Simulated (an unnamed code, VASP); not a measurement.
Li2TaO3 in VASP and in the unnamed code

The input INCAR:

```
PREC = Accurate
ENCUT = 600
EDIFF = 1E-6
ISMEAR = 0
SIGMA = 0.1
LREAL = False
LASPH = True
NELM = 150
ALGO = Normal
ISIF = 3
LWAVE = False
LCHARG = False
ISPIN = 2
MAGMOM = 0 0 1 0 0 0
LORBIT = 11
LMAXMIX = 4
GGA = PE
IBRION = 2
NSW = 90
EDIFFG = -0.04
```

The input KPOINTS:

```
regular mesh
0
Gamma
  6 6 6
```

The input POSCAR:

```
Li2TaO3
1.0
    4.6320503000      0.0000000000      0.0000000000
   -2.3160251500      4.0114732300      0.0000000000
    0.0000000000      0.0000000000      3.6026934900
Li Ta O
2 1 3
Direct
    0.6666666700      0.3333333300      0.0000000000
    0.3333333300      0.6666666700      0.0000000000
    0.0000000000      0.0000000000      0.0000000000
    0.5000000000      0.0000000000      0.5000000000
    0.5000000000      0.5000000000      0.5000000000
    0.0000000000      0.5000000000      0.5000000000
```

Input for the unnamed code:

```yaml
crystal:
  lattice:
    - [4.6320503, 0.0, 0.0]
    - [-2.31602515, 4.01147323, 0.0]
    - [0.0, 0.0, 3.60269349]
  atoms:
    - { symbol: Li, position: [0.66666667, 0.33333333, 0.0] }
    - { symbol: Li, position: [0.33333333, 0.66666667, 0.0] }
    - { symbol: Ta, position: [0.0, 0.0, 0.0], spin: 1.0 }
    - { symbol: O, position: [0.5, 0.0, 0.5] }
    - { symbol: O, position: [0.5, 0.5, 0.5] }
    - { symbol: O, position: [0.0, 0.5, 0.5] }
basis:
  ecutwfc: 420
kpoints:
  mp_grid: { grid: [6, 6, 6] }
hamiltonian:
  xc: pbe
scf:
  occupations: { method: gaussian, width: 0.1 }
  lower_state_search: "off"
output:
  forces: true
  stress: true
  eigenvalues: true
  populations: true
magnetization:
  spin_polarized: true
relax:
  adjacent_minimum: "off"
  f_tol: 0.04
  max_steps: 70
  cell: { stress_tol: 0.4 }
```

Change from the starting cell: species swapped into the CeAl3Pd2 type (P6/mmm, No. 191).

Alike in both runs: task relaxation of cell and atoms; functional PBE; k mesh 6 × 6 × 6; occupations gaussian, width 0.1 eV; collinear spin.

```csv
,VASP,unnamed code
version,VASP 6.6.1,unnamed code
potentials or method,"VASP PAW PBE potentials, release 64 (Li_sv, Ta_pv, O), cutoff 600 eV","scalar-relativistic, plane waves, PAW"
valence electrons in the cell,35,37
```

The unnamed code gave:

```
gap on the k mesh at the Fermi level, each at its own relaxed structure (eV) : none
net moment per atom (μB)                                                     : 0.12
size of the moment on the site where the two differ most (μB)                : 0.24
relaxed volume (Å³/atom)                                                     : 8.77
relaxed cell length with the largest relative difference (Å)                 : 4.803
```

Task: Estimate VASP's values.

Result: gap on the k mesh at the Fermi level, each at its own relaxed structure (eV): none; net moment per atom (μB): 0.00; size of the moment on the site where the two differ most (μB): 0.00; relaxed volume (Å³/atom): 8.79; relaxed cell length with the largest relative difference (Å): 4.808.

The net moments are unlike, so the other rows may belong to different states. Site moments also hang on the region over which each program counts them. A gap of «none» marks a metal or a gap that the smearing closes. VASP's potentials hold 35 valence electrons a cell and the unnamed code's 37, so a difference there can come from the potentials and not from the codes. The unnamed code's warnings: seeded moment not kept.

Neither program's run includes spin-orbit coupling. Noted on VASP's run: the cutoff is short for stress, so the pressure is rough; the volume moved by over 15 %.

Cost of the runs:

- unnamed code: 176 s of wall time on 1 thread of an Intel Xeon at 2.5 GHz (Skylake/Cascade Lake), started by `dft run input.yaml --threads 1 --pin off --max-ram 2560MiB --backend cpu --events-out ev --progress --plain --runs-dir out`.

Each time is that of a single run on a host shared with other jobs, which can slow it. The unnamed code's time covers its whole relaxation, of 11 steps. The unnamed code was a development build.
